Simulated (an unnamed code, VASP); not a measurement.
**One calculation of B2O, two programs**

```
B O
1.0
     2.47780    0.00000    0.00000
    -1.23890    2.14584    0.00000
     0.00000    0.00000    9.80638
B O
4 2
Direct
  0.00000 0.00000 0.40990
  0.00000 0.00000 0.59010
  0.66667 0.33333 0.02935
  0.33333 0.66667 0.97065
  0.66667 0.33333 0.35258
  0.33333 0.66667 0.64742
```

Alike in both runs: task single point; functional PBE; dispersion D3(BJ); k mesh 21 × 21 × 6; occupations gaussian, width 0.15 eV; no spin polarisation.

```csv
,VASP,unnamed code
version,VASP 6.6.1,unnamed code
potentials or method,"VASP PAW PBE potentials, release 64 (B, O)","scalar-relativistic, plane waves, PAW"
plane-wave cutoff (eV),520,520
valence electrons in the cell,24,24
```

```csv
,VASP,unnamed code,unnamed code less VASP
gap on the k mesh at the Fermi level (eV),none,none,-
pressure (GPa),11.1,10.8,-0.34
"traceless stress, the component that is largest in VASP (GPa)",-10.21,-9.67,+0.546
rms of the force components (eV/Å),0.352,0.349,-0.0030
```

Atom by atom the forces differ by 0.006 eV/Å (rms over components). A gap of «none» marks a metal or a gap that the smearing closes.

How long it took:

|  | VASP | unnamed code |
| --- | --- | --- |
| wall time | not given | 8.9 s |
| run on | 1 core | 2 threads |
| processor | virtual AMD Turin | Arm Neoverse V1 |
| launch command | `mpirun -np 1 vasp_std > vasp.out` | `dft run input.yaml --threads 2 --pin off --max-ram 4096MiB --backend cpu --events-out ev --progress --plain --runs-dir out` |

Each time is that of a single run on a host shared with other jobs, which can slow it. A run may also have computed things that aren't shown. The unnamed code was a development build.
